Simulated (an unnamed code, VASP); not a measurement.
# Ir: VASP beside the unnamed code

INCAR

```
PREC = Accurate ; ENCUT = 520
EDIFF = 1E-6 ; ISMEAR = -1
SIGMA = 0.1 ; LREAL = False
LASPH = True ; NELM = 150
ALGO = Normal ; ISIF = 2
LWAVE = False ; LCHARG = False
MAGMOM = 0 0 0 0 0 0 ; LORBIT = 11
LSORBIT = True ; GGA_COMPAT = False
LORBMOM = True ; LMAXMIX = 4
GGA = CA ; NBANDS = 30
```

File KPOINTS:

```
Automatic mesh
0
Gamma
  10 10 10
```

Contents of POSCAR:

```
Ir
1.0
    0.0000000000      2.7385611881      2.7385611881
    2.7385611881      0.0000000000      2.7385611881
    2.7385611881      2.7385611881      0.0000000000
Ir
2
Direct
    0.1250000000      0.1250000000      0.1250000000
    0.8750000000      0.8750000000      0.8750000000
```

Input for the unnamed code:

```yaml
crystal:
  lattice:
    - [0.0, 2.7385611881, 2.7385611881]
    - [2.7385611881, 0.0, 2.7385611881]
    - [2.7385611881, 2.7385611881, 0.0]
  atoms:
    - { symbol: Ir, position: [0.125, 0.125, 0.125] }
    - { symbol: Ir, position: [0.875, 0.875, 0.875] }
hamiltonian:
  xc: lda
  pseudopotentials:
    kind: paw_fr
    paw:
      Ir: "pseudopotentials/Ir.paw"
basis:
  ecutwfc: 420
  fft_grid_basis: typed
kpoints:
  mp_grid: { grid: [10, 10, 10], shift: [0, 0, 0] }
magnetization:
  noncollinear: true
  spin_orbit: true
scf:
  occupations: { method: fermi_dirac, width: 0.1 }
```

Alike in both runs: task single point; functional LDA; k mesh 10 × 10 × 10; occupations fermi-dirac, width 0.1 eV; non-collinear spin, spin-orbit coupling.

```csv
,VASP,unnamed code
version,VASP 6.6.1,unnamed code
potentials or method,"VASP PAW LDA potentials, release 64 (Ir), cutoff 520 eV","plane waves (420 eV) with PAW, fully relativistic with spin-orbit coupling"
valence electrons in the cell,18,34
```

|  | VASP | unnamed code | unnamed code less VASP |
| --- | --- | --- | --- |
| net moment per atom (μB) | 0.00 | 0.00 | 0.000 |

LDA's correlation is that of Perdew and Zunger in VASP and of Perdew and Wang (1992) in the unnamed code. VASP's potentials hold 18 valence electrons a cell and the unnamed code's 34, so a difference there can come from the potentials and not from the codes.
